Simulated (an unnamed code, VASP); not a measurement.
## Two plane-wave programs on NiSb

```
CELL_PARAMETERS angstrom
3.93097 0.00000 0.00000
-1.96548 3.40432 0.00000
0.00000 0.00000 5.12053
ATOMIC_POSITIONS crystal
Sb 0.33333 0.66667 0.25000
Sb 0.66667 0.33333 0.75000
Ni 0.00000 0.00000 0.00000
Ni 0.00000 0.00000 0.50000
```

Alike in both runs: functional r2SCAN; k mesh 12 × 12 × 8; occupations gaussian, width 0.1 eV; no spin polarisation.

The unnamed code relaxed the structure, and its values are those at the end. VASP's run is a single point on that final structure, the one shown.

|  | VASP | unnamed code |
| --- | --- | --- |
| version | VASP 6.6.1 | unnamed code |
| potentials or method | VASP PAW PBE potentials, release 64 (Sb, Ni) | scalar-relativistic, plane waves, PAW |
| plane-wave cutoff (eV) | 520 | 500 |
| valence electrons in the cell | 30 | 66 |

```csv
,VASP,unnamed code,unnamed code less VASP
gap on the k mesh at the Fermi level (eV),none,none,-
pressure (GPa),0.0,0.0,+0.01
```

VASP's potentials were made for PBE, not for r2SCAN. A gap of «none» marks a metal or a gap that the smearing closes. The functional is the same, so the differences come from potentials, cutoffs and numerics. VASP's potentials hold 30 valence electrons a cell and the unnamed code's 66, so a difference there can come from the potentials and not from the codes.

Neither program's run includes spin-orbit coupling.

Cost of the runs:

- unnamed code: 108 s of wall time on 1 thread of an Arm Neoverse V2, started by `dft run input.yaml --threads 1 --pin off --max-ram 2560MiB --backend cpu --events-out ev --progress --plain --runs-dir out`.

Each run was timed once on a shared host, so it is rough. The unnamed code's time covers its whole relaxation, of 4 steps. The unnamed code was a development build. These times show the scale of the cost.
